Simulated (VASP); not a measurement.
A run of VASP 6.6.1:

Contents of INCAR:

```
SYSTEM = KMgF3
PREC = Accurate ; ENCUT = 520
EDIFF = 1E-6 ; ISMEAR = 0
SIGMA = 0.02 ; LREAL = .FALSE.
LASPH = .TRUE. ; NELM = 60
ALGO = Normal ; ISIF = 2
LWAVE = .FALSE. ; LCHARG = .FALSE.
GGA = PS ; NBANDS = 24
```

The input KPOINTS:

```
Automatic mesh
0
G
  6 6 6
  0 0 0
```

The input POSCAR:

```
KMgF3
1.0
    4.0511225845      0.0000000000      0.0000000000
    0.0000000000      4.0511225845      0.0000000000
    0.0000000000      0.0000000000      3.9553324938
K Mg F
1 1 3
Direct
    0.5000000000      0.5000000000      0.5000000000
    0.0000000000      0.0000000000      0.0000000000
    0.0000000000      0.5000000000      0.0000000000
    0.0000000000      0.0000000000      0.5000000000
    0.5000000000      0.0000000000      0.0000000000
```

Potentials or basis: VASP PAW PBE potentials, release 64 (K_sv, Mg, F).

Run with:

```console
$ cat potpaw_PBE.64/K_sv/POTCAR potpaw_PBE.64/Mg/POTCAR potpaw_PBE.64/F/POTCAR > POTCAR
$ mpirun -np 1 vasp_std > vasp.out
```

Hardware: 1 thread of Oxide Virtual Turin-like Processor, on a shared host.

Question: How long does it take, and how much memory?

Answer: Wall time 63 s on 1 thread of Oxide Virtual Turin-like Processor, on a shared host, peak memory 0.17 GiB. Counts: scf iterations 13, k points 40.
